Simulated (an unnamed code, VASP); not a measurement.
# Tc in VASP and in the unnamed code

```
Tc
1.0
     2.75194    0.00000    0.00000
    -1.37597    2.38325    0.00000
     0.00000    0.00000    4.40165
Tc
2
Cartesian
  0.0000 1.5888 1.1004
  1.3760 0.7944 3.3012
```

Alike in both runs: functional PBE; k mesh 18 × 18 × 10; occupations gaussian, width 0.1 eV; no spin polarisation.

The unnamed code relaxed the structure, and its values are those at the end. VASP's run is a single point on that final structure, the one shown.

|  | VASP | unnamed code |
| --- | --- | --- |
| version | VASP 6.6.1 | unnamed code |
| potentials or method | VASP PAW PBE potentials, release 64 (Tc_pv) | scalar-relativistic, plane waves, PAW |
| plane-wave cutoff (eV) | 520 | 600 |
| valence electrons in the cell | 26 | 30 |

```csv
,VASP,unnamed code,unnamed code less VASP
gap on the k mesh at the Fermi level (eV),none,none,-
pressure (GPa),-0.6,0.0,+0.63
```

A gap of «none» marks a metal or a gap that the smearing closes. VASP's potentials hold 26 valence electrons a cell and the unnamed code's 30, so a difference there can come from the potentials and not from the codes.

Cost of the runs:

- unnamed code: 21 s of wall time on 2 threads of an AMD EPYC 7R43 (Zen 3), started by `dft run input.yaml --threads 2 --pin off --max-ram 5120MiB --backend cpu --events-out ev --progress --plain --runs-dir out`.

Each time is that of a single run on a shared host, so it is rough. The unnamed code's time covers its whole relaxation, of 5 steps. The unnamed code was a development build.
